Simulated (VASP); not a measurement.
# AlN in VASP: notebook

Runs on AlN. Level: PBE+D3(BJ). Tasks: single point.

Everything below comes from runs of VASP 6.6.1. Logs are shortened: lines on timing, memory, paths and dates and some standing lists are left out, and cuts for length are marked.

### 1 The cell of the first run

The cell holds a slab with vacuum, 4 atoms: a = 3.121 Å, b = 3.121 Å, c = 17.500 Å, α = 90.00°, β = 90.00°, γ = 120.00°.

### 2 Single point, PBE+D3(BJ)

Input file INCAR:

```
PREC     = Accurate       # precision mode
ENCUT    = 520            # plane-wave cutoff, eV
EDIFF    = 1E-6           # SCF threshold, eV
ISMEAR   = 0              # smearing method
SIGMA    = 0.05           # smearing width, eV
LREAL    = False          # projectors in reciprocal space
LASPH    = True           # aspherical terms in the spheres
NELM     = 120            # most SCF steps
ALGO     = Normal         # electronic algorithm
ISIF     = 2              # what is computed and relaxed
LWAVE    = False          # write WAVECAR
LCHARG   = False          # write CHGCAR
LDIPOL   = True         
IDIPOL   = 3            
DIPOL    = 0.5 0.5 0.372
GGA      = PE             # functional
IVDW     = 12             # dispersion correction
NBANDS   = 16             # bands
GGA_COMPAT= False        
NELMDL   = -8
```

Input file KPOINTS:

```
Automatic mesh
0
Gamma
  9 9 1
```

Input file POSCAR:

```
AlN
1.0
    3.1210849907      0.0000000000      0.0000000000
   -1.5605424954      2.7029388893      0.0000000000
    0.0000000000      0.0000000000     17.5000000000
Al N
2 2
Direct
    0.3333333333      0.6666666667      0.2571428571
    0.7777777778      0.2222222222      0.4868571429
    0.6666666667      0.3333333333      0.2571428571
    0.4444444444      0.5555555556      0.4868571429
```

Potentials or basis: VASP PAW PBE potentials, release 64 (Al, N).

On the command line:

```console
$ cat potpaw_PBE.64/Al/POTCAR potpaw_PBE.64/N/POTCAR > POTCAR
$ mpirun -np 1 vasp_std > vasp.out
```

OUTCAR:

```text
PREC = Accurate
   ENCUT = 520
   EDIFF = 1E-6
   ISMEAR = 0
   LREAL = False
   LASPH = True
   NELM = 120
   ISIF = 2
   GGA = PE
   IVDW = 12
   NELMDL = -8
 IVDW          = 12

 ion  position               nearest neighbor table
   1  0.333  0.667  0.257-   3 1.80   3 1.80   3 1.80
   2  0.778  0.222  0.487-   4 1.80   4 1.80   4 1.80
   3  0.667  0.333  0.257-   1 1.80   1 1.80   1 1.80
   4  0.444  0.556  0.487-   2 1.80   2 1.80   2 1.80

  LATTYP: Found a hexagonal cell.
 ALAT       =     3.1210849907
 C/A-ratio  =     5.6070244970

  Lattice vectors:

 A1 = (   3.1210849907,   0.0000000000,   0.0000000000)
 A2 = (  -1.5605424954,   2.7029388893,   0.0000000000)
 A3 = (   0.0000000000,   0.0000000000,  17.5000000000)

Analysis of symmetry for initial positions (statically):
=====================================================================
 Subroutine PRICEL returns:
 Original cell was already a primitive cell.

 Routine SETGRP: Setting up the symmetry group for a
 hexagonal supercell.

 Subroutine GETGRP returns: Found  4 space group operations
 (whereof  2 operations were pure point group operations)
 out of a pool of 24 trial point group operations.

The static configuration has the point symmetry C_1h.
 The point group associated with its full space group is C_2h.

Analysis of symmetry for dynamics (positions and initial velocities):
=====================================================================
 Subroutine PRICEL returns:
 Original cell was already a primitive cell.

 Routine SETGRP: Setting up the symmetry group for a
 hexagonal supercell.

 Subroutine GETGRP returns: Found  4 space group operations
 (whereof  2 operations were pure point group operations)
 out of a pool of 24 trial point group operations.

The dynamic configuration has the point symmetry C_1h.
 The point group associated with its full space group is C_2h.

 Subroutine INISYM returns: Found  4 space group operations
 (whereof  2 operations are pure point group operations),
 and found     1 'primitive' translations

----------------------------------------------------------------------------------------

                                     Primitive cell

  volume of cell :     147.6318

  direct lattice vectors                    reciprocal lattice vectors
     3.121084991  0.000000000  0.000000000     0.320401400  0.184983834  0.000000000
    -1.560542495  2.702938889  0.000000000     0.000000000  0.369967669  0.000000000
     0.000000000  0.000000000 17.500000000     0.000000000  0.000000000  0.057142857

  length of vectors
     3.121084991  3.121084991 17.500000000     0.369967669  0.369967669  0.057142857

  position of ions in fractional coordinates (direct lattice)
     0.333333333  0.666666667  0.257142857
     0.777777778  0.222222222  0.486857143
     0.666666667  0.333333333  0.257142857
     0.444444444  0.555555556  0.486857143

  ion indices of the primitive-cell ions
   primitive index   ion index
                 1           1
                 2           2
                 3           3
                 4           4

----------------------------------------------------------------------------------------

 KPOINTS: Automatic mesh

Automatic generation of k-mesh.
 Grid dimensions read from file:
 generate k-points for:    9    9    1

 Generating k-lattice:

  Cartesian coordinates                     Fractional coordinates (reciprocal lattice)
     0.035600156  0.020553759  0.000000000     0.111111111  0.000000000  0.000000000
     0.000000000  0.041107519  0.000000000     0.000000000  0.111111111  0.000000000
     0.000000000  0.000000000  0.057142857     0.000000000  0.000000000  1.000000000

  Length of vectors
     0.041107519  0.041107519  0.057142857

  Shift w.r.t. Gamma in fractional coordinates (k-lattice)
     0.000000000  0.000000000  0.000000000

 Subroutine IBZKPT returns following result:
 ===========================================

 Found     25 irreducible k-points:

 Following reciprocal coordinates:
            Coordinates               Weight
  0.000000  0.000000  0.000000      1.000000
  0.111111 -0.000000  0.000000      4.000000
 -0.111111  0.111111  0.000000      2.000000
  0.222222  0.000000  0.000000      4.000000
 -0.222222  0.222222  0.000000      2.000000
  0.333333  0.000000  0.000000      4.000000
[... 16 lines left out ...]
 -0.222222 -0.444444  0.000000      4.000000
  0.444444  0.333333  0.000000      4.000000
   k-points           NKPTS =     25   k-points in BZ     NKDIM =     25   number of bands    NBANDS=     16
   number of dos      NEDOS =    301   number of ions     NIONS =      4
   total plane-waves  NPLWV =  80640
   dimension x,y,z NGX =    24 NGY =   24 NGZ =  140
   dimension x,y,z NGXF=    48 NGYF=   48 NGZF=  280
   ions per type =               2   2
   NGX,Y,Z   is equivalent  to a cutoff of  12.78, 12.78, 13.30 a.u.
   NGXF,Y,Z  is equivalent  to a cutoff of  25.57, 25.57, 26.60 a.u.
 SYSTEM =  unknown system
   PREC   = accura    normal or accurate (medium, high low for compatibility)
   ISTART =      0    job   : 0-new  1-cont  2-samecut
   ICHARG =      2    charge: 1-file 2-atom 10-const
   ISPIN  =      1    spin polarized calculation?
   LNONCOLLINEAR =      F non collinear calculations
   LSORBIT =      F    spin-orbit coupling
   LASPH  =      T    aspherical Exc in radial PAW
   ENCUT  =  520.0 eV  38.22 Ry    6.18 a.u.   5.80  5.80 32.54*2*pi/ulx,y,z
   NELM   =    120;   NELMIN=  2; NELMDL= -8     # of ELM steps
   EDIFF  = 0.1E-05   stopping-criterion for ELM
   LREAL  =      F    real-space projection
   EDIFFG = 0.1E-04   stopping-criterion for IOM
   NSW    =      0    number of steps for IOM
   IBRION =     -1    ionic relax: 0-MD 1-quasi-New 2-CG
   NFREE  =      0    steps in history (QN), initial steepest desc. (CG)
   ISIF   =      2    stress and relaxation
   ISYM   =      2    0-nonsym 1-usesym 2-fastsym
   POTIM  = 0.5000    time-step for ionic-motion
   TEBEG  =    0.0;   TEEND  =   0.0 temperature during run
   PSTRESS=    0.0 pullay stress
   NELECT =      16.0000    total number of electrons
   NUPDOWN=      -1.0000    fix difference up-down
   EMIN   =  10.00;   EMAX   =-10.00  energy-range for DOS
   EFERMI =   0.00;   METHOD = LEGACY
   ISMEAR =     0;   SIGMA  =   0.05  broadening in eV -4-tet -1-fermi 0-gaus
   EFERMI_NEDOS =   21; number of points for ismear=-14 and -15
   IALGO  =     38    algorithm
   IMIX   =      4    mixing-type and parameters
     AMIX     =   0.40;   BMIX     =  1.00
     AMIX_MAG =   1.60;   BMIX_MAG =  1.00
  volume/ion in A,a.u.               =      36.91       249.07
  Fermi-wavevector in a.u.,A,eV,Ry     =   0.780527  1.474983  8.288984  0.609223
  Thomas-Fermi vector in A             =   1.883857
   LORBIT       =      0    0 simple, 1 ext, 2 COOP (PROOUT), +10 PAW based schemes
   GGA     = PE    functional components
   LHFCALC =     F    Hartree Fock is set to
   AEXX    =    0.0000 exact exchange contribution
   IVDW    =    12    specifies the selected vdW correction
   LEPSILON=     F    determine dielectric tensor
   LRPA    =     F    only Hartree local field effects (RPA)
 non-spin polarized calculation
 Gauss-broadening in eV      SIGMA  =   0.05
  energy-cutoff  :      520.00
  volume of cell :      147.63
 maximum number of plane-waves:      4006
   NGX = 11   NGY = 11   NGZ = 65

 dipolmoment           0.000000      0.000000      0.000045 electrons x Angstroem

 number of electron      15.9999999 magnetization

 dipolmoment           0.000000      0.000000     -0.000000 electrons x Angstroem

 Free energy of the ion-electron system (eV)
  ---------------------------------------------------
  ext. energy  EPLUGINS =         0.00000000
  ---------------------------------------------------
  free energy    TOTEN  =       -27.77132951 eV

  energy without entropy =      -27.77132951  energy(sigma->0) =      -27.77132951

 E-fermi :  -1.8420     XC(G=0):  -4.2971

 val. band max:       -2.0512435123   @ k =   0.3333   0.3333   0.0000
 cond. band min:       0.4441044428   @ k =   0.0000   0.0000   0.0000
 fundamental gap:      2.4953479552
 Fermi energy:        -1.8419627380

 k-point     1 :       0.0000    0.0000    0.0000
  band No.  band energies     occupation
      1     -15.8271      2.00000
      2     -15.7734      2.00000
      3      -4.7574      2.00000
      4      -4.0035      2.00000
      5      -2.8143      2.00000
      6      -2.8113      2.00000
[... 8 lines left out ...]
     15       6.0382      0.00000
     16       8.1248      0.00000

 k-point     2 :       0.1111   -0.0000    0.0000
  band No.  band energies     occupation
      1     -15.6941      2.00000
      2     -15.6424      2.00000
      3      -4.5824      2.00000
      4      -3.8596      2.00000
      5      -3.4660      2.00000
      6      -3.4193      2.00000
[... 8 lines left out ...]
     15       6.2075      0.00000
     16       8.2385      0.00000

 k-point     3 :      -0.1111    0.1111    0.0000
  band No.  band energies     occupation
      1     -15.6941      2.00000
      2     -15.6425      2.00000
      3      -4.5823      2.00000
      4      -3.8614      2.00000
      5      -3.4601      2.00000
      6      -3.4227      2.00000
[... 8 lines left out ...]
     15       6.2081      0.00000
     16       8.2109      0.00000
[... 362 lines left out ...]
 k-point    23 :      -0.2222   -0.4444    0.0000
  band No.  band energies     occupation
      1     -14.3224      2.00000
      2     -14.3050      2.00000
      3      -6.4221      2.00000
      4      -6.3559      2.00000
      5      -4.8925      2.00000
      6      -4.8470      2.00000
[... 8 lines left out ...]
     15       7.0148      0.00000
     16       7.8872      0.00000

 k-point    24 :       0.4444    0.3333    0.0000
  band No.  band energies     occupation
      1     -14.3196      2.00000
      2     -14.3079      2.00000
      3      -6.4087      2.00000
      4      -6.3697      2.00000
      5      -4.8929      2.00000
      6      -4.8462      2.00000
[... 8 lines left out ...]
     15       6.7989      0.00000
     16       7.9608      0.00000

 [... further k-points ...]

------------------------ aborting loop because EDIFF is reached ----------------------------------------

 vacuum level on the upper side and lower side of the slab       (xc-potential included)        -0.157        -0.158

 Edisp (eV)   -0.49191

 E8    (eV) :    -0.1966

  FORCE on cell =-STRESS in cart. coord.  units (eV):
  Direction    XX          YY          ZZ          XY          YZ          ZX
  --------------------------------------------------------------------------------------
  -------------------------------------------------------------------------------------
  Total      -0.04648    -0.05327    -0.59048    -0.00588     0.08535    -0.14783
  in kB      -0.50446    -0.57813    -6.40823    -0.06380     0.92626    -1.60434
  external pressure =       -2.50 kB  Pullay stress =        0.00 kB

 VOLUME and BASIS-vectors are now :
 -----------------------------------------------------------------------------
  energy-cutoff  :      520.00
  volume of cell :      147.63
      direct lattice vectors                 reciprocal lattice vectors
     3.121084991  0.000000000  0.000000000     0.320401400  0.184983834  0.000000000
    -1.560542495  2.702938889  0.000000000     0.000000000  0.369967669  0.000000000
     0.000000000  0.000000000 17.500000000     0.000000000  0.000000000  0.057142857

 POSITION                                       TOTAL-FORCE (eV/Angst)
 -----------------------------------------------------------------------------------
     -0.00000      1.80196      4.50000         0.008980     -0.005184      0.144455
      2.08072      0.60065      8.52000        -0.008980      0.005184     -0.144455
      1.56054      0.90098      4.50000         0.027900     -0.016108     -0.005347
      0.52018      1.50163      8.52000        -0.027900      0.016108      0.005347
 -----------------------------------------------------------------------------------
    total drift:                               -0.000001      0.000001     -0.000013

  FREE ENERGIE OF THE ION-ELECTRON SYSTEM (eV)
  ---------------------------------------------------
  free  energy   TOTEN  =       -28.2632434278 eV

  energy  without entropy=      -28.2632434278  energy(sigma->0) =      -28.26324343

 vacuum level on the upper side and lower side of the slab         3.094         3.094
```

It took 1.8 min on 1 thread of Intel Xeon 8481C, shared host; peak memory 0.28 GiB.

Results:

```yaml
Free_energy: -28.2632 eV
Largest_force: 0.145 eV/Å
Band_gap_on_the_k_mesh: 2.50 eV (least direct gap 3.25 eV)
Dispersion_energy_per_atom: -0.123 eV
```

Forces on the atoms (eV/Å):
```
Al   0.009 -0.005  0.144
Al  -0.009  0.005 -0.144
N    0.028 -0.016 -0.005
N   -0.028  0.016  0.005
```

### 3 Single point, PBE+D3(BJ) (layers slid over each other)

Input file INCAR:

```
SYSTEM = AlN
PREC = Accurate
ENCUT = 520
EDIFF = 1E-6
ISMEAR = 0
SIGMA = 0.05
LREAL = .FALSE.
LASPH = .TRUE.
NELM = 120
ALGO = Normal
ISIF = 2
LWAVE = .FALSE.
LCHARG = .FALSE.
LDIPOL = .TRUE.
IDIPOL = 3
DIPOL = 0.5 0.5 0.365
GGA = PE
IVDW = 12
NBANDS = 16
GGA_COMPAT = .FALSE.
NELMDL = -8
```

Input file KPOINTS:

```
Automatic mesh
0
G
  9 9 1
  0 0 0
```

Input file POSCAR:

```
AlN
1.0
    3.1210849907      0.0000000000      0.0000000000
   -1.5605424954      2.7029388893      0.0000000000
    0.0000000000      0.0000000000     17.5000000000
Al N
2 2
Direct
    0.3333333333      0.6666666667      0.2571428571
    0.8888888889      0.1111111111      0.4725714286
    0.6666666667      0.3333333333      0.2571428571
    0.5555555556      0.4444444444      0.4725714286
```

Potentials or basis: VASP PAW PBE potentials, release 64 (Al, N).

On the command line:

```console
$ cat potpaw_PBE.64/Al/POTCAR potpaw_PBE.64/N/POTCAR > POTCAR
$ mpirun -np 1 vasp_std > vasp.out
```

Wall time 94 s (1 thread of Intel Xeon (Emerald Rapids), shared host); peak memory 0.28 GiB.

Results (log left out):

* Free energy: -28.2536 eV
* Largest force: 0.100 eV/Å
* Band gap on the k mesh: 2.36 eV (least direct gap 3.23 eV)
* Dispersion energy per atom: -0.129 eV

Forces on the atoms (eV/Å):
```
Al   0.005 -0.003  0.100
Al  -0.005  0.003 -0.100
N    0.054 -0.031 -0.045
N   -0.054  0.031  0.045
```

Levels at points of the mesh, in eV from the valence-band top:
| k point | band 4 | band 5 | band 6 | band 7 | band 8 | band 9 | band 10 | band 11 | band 12 | band 13 |
| --- | --- | --- | --- | --- | --- | --- | --- | --- | --- | --- |
| (0.00, 0.00, 0.00) | -1.96 | -0.89 | -0.89 | -0.88 | -0.88 | 2.36 | 3.72 | 4.87 | 5.81 | 6.14 |

Caveat: the cell differs from its parent crystal (layers slid over each other).

(Part 1 of 2 ends here.)
